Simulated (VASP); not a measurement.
Wanted: the native input for a VASP 6.6.1 run.

- Task: single point
- Functional: PBE
- Potentials or basis: VASP PAW PBE potentials, release 64 (In_d, Ga_d, Te)
- Cutoff: 500 eV
- k mesh: 6 × 6 × 8
- Occupations: gaussian, width 0.1 eV
- Spin: no spin polarisation
- Dipole correction: no
- Further INCAR settings: ALGO = Normal; EDIFF = 1e-06; NBANDS = 30

The structure of InGaTe3 lies in POSCAR:

```
InGaTe3
1.0
    6.3326741744      0.0000000000      0.0000000000
   -3.1663370872      5.4842567089      0.0000000000
    0.0000000000      0.0000000000      5.5295433995
In Ga Te
1 1 3
Direct
    0.0000000000      0.0000000000      0.0000000000
    0.0000000000      0.0000000000      0.5000000000
    0.5000000000      0.0000000000      0.5000000000
    0.0000000000      0.5000000000      0.5000000000
    0.5000000000      0.5000000000      0.5000000000
```

The input as run:

INCAR

```
SYSTEM = InGaTe3
PREC = Accurate
ENCUT = 500
EDIFF = 1E-6
ISMEAR = 0
SIGMA = 0.1
LREAL = .False.
LASPH = .True.
NELM = 120
ALGO = Normal
ISIF = 2
LWAVE = .False.
LCHARG = .False.
GGA = PE
NBANDS = 30
GGA_COMPAT = .False.
```

KPOINTS

```
regular mesh
0
Gamma
  6 6 8
  0 0 0
```

Potentials or basis: VASP PAW PBE potentials, release 64 (In_d, Ga_d, Te).

The run is started by

```sh
$ cat potpaw_PBE.64/In_d/POTCAR potpaw_PBE.64/Ga_d/POTCAR potpaw_PBE.64/Te/POTCAR > POTCAR
$ mpirun -np 1 vasp_std > vasp.out
```

Results of the run:

| Item | Value |
| --- | --- |
| Pressure | 0.0 GPa |
| Band gap on the k mesh | zero (bands 22 and 23 overlap by 1.73 eV) |

Caveat: spin-orbit coupling is left out, which moves the levels of the heavy elements.

It took 2.8 min on 1 thread of Intel(R) Xeon(R) Processor (Emerald Rapids), on a shared host, peak memory 0.42 GiB.
